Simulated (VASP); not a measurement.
# In: relaxation of cell and atoms with PBEsol

Crystal: In.

```
CELL_PARAMETERS angstrom
0.00000 2.33840 2.58260
2.11491 0.00000 2.58260
2.11491 2.33840 0.00000
ATOMIC_POSITIONS crystal
In 0.00000 0.00000 0.00000
```

* Program: VASP 6.6.1
* Task: relaxation of cell and atoms
* Functional: PBEsol
* Potentials or basis: VASP PAW PBE potentials, release 64 (In_d)
* Cutoff: 600 eV
* k mesh: 20 × 20 × 20
* Occupations: gaussian, width 0.1 eV
* Spin: no spin polarisation
* Dipole correction: no
* Further INCAR settings: ALGO = Normal; EDIFF = 1e-07; IBRION = 2; EDIFFG = -0.01; NSW = 100; ISIF = 3

* Relaxed volume: 25.55 Å³/atom
* Relaxed cell: a = 3.387 Å, b = 3.318 Å, c = 3.226 Å, α = 62.33°, β = 60.17°, γ = 57.51°
* Space group after relaxing (to 0.1 Å): Fmmm (No. 69)
* Energy gained by relaxing: 6.4 meV/atom
* Ionic steps: 19
* Pressure after relaxing: 0.0 GPa
* Band gap on the k mesh: zero (an odd number of electrons rules out a gap without spin polarisation)

The path:
| step | energy change (eV) | largest force (eV/Å) | pressure (GPa) | volume (Å³) |
| --- | --- | --- | --- | --- |
| 1 | 0.0000 | 0.0000 | 0.12 | 25.54 |
| 2 | -0.0010 | 0.0000 | -0.01 | 25.61 |
| 3 | -0.0032 | 0.0000 | -0.36 | 25.82 |
| 4 | -0.0041 | 0.0000 | -1.06 | 26.20 |
| 5 | -0.0044 | 0.0000 | -0.82 | 26.05 |
| 6 | -0.0051 | 0.0000 | -0.69 | 25.97 |
| 7 | -0.0062 | 0.0000 | -0.28 | 25.72 |
| 8 | -0.0062 | 0.0000 | -0.15 | 25.66 |
| 9 | -0.0062 | 0.0000 | -0.18 | 25.67 |
| 10 | -0.0063 | 0.0000 | -0.12 | 25.64 |
| 11 | -0.0063 | 0.0000 | -0.03 | 25.58 |
| 12 | -0.0063 | 0.0000 | 0.12 | 25.48 |
| 13 | -0.0063 | 0.0000 | -0.01 | 25.55 |
| 14 | -0.0063 | 0.0000 | 0.04 | 25.53 |
| 15 | -0.0063 | 0.0000 | 0.03 | 25.54 |
| 16 | -0.0063 | 0.0000 | 0.02 | 25.54 |
| 17 | -0.0063 | 0.0000 | 0.01 | 25.55 |
| 18 | -0.0064 | 0.0000 | -0.03 | 25.57 |
| 19 | -0.0064 | 0.0000 | 0.00 | 25.55 |

Final structure:
```
In
1.0
     0.00000    2.33173    2.45719
     2.22978    0.00000    2.45719
     2.22978    2.33173    0.00000
In
1
Direct
  0.00000 0.00000 0.00000
```

Levels at points of the mesh, in eV from the Fermi level:
```tsv
k point	band 3	band 4	band 5	band 6	band 7	band 8	band 9	band 10
(0.00, 0.00, 0.00)	-14.51	-14.46	-14.34	-9.74	10.67	10.79	10.91	11.65
(0.50, 0.00, 0.00)	-14.52	-14.25	-14.20	-4.34	-3.50	7.60	9.19	11.35
(0.50, 0.50, 0.00)	-14.23	-14.22	-14.18	-2.94	-2.79	4.68	4.91	8.32
(0.50, 0.00, 0.50)	-14.25	-14.24	-14.13	-2.29	-2.01	3.82	4.36	7.50
(0.00, 0.50, 0.50)	-14.24	-14.21	-14.14	-1.78	-1.21	3.27	3.59	6.75
```

Wall time 28 min on 1 thread of AMD EPYC 9R45 (Zen 5), with other jobs on the host, peak memory 0.48 GiB.

Caveat: the PAW data sets were made with another functional, which shifts forces and pressure a little; spin-orbit coupling is left out, which moves the levels of the heavy elements.
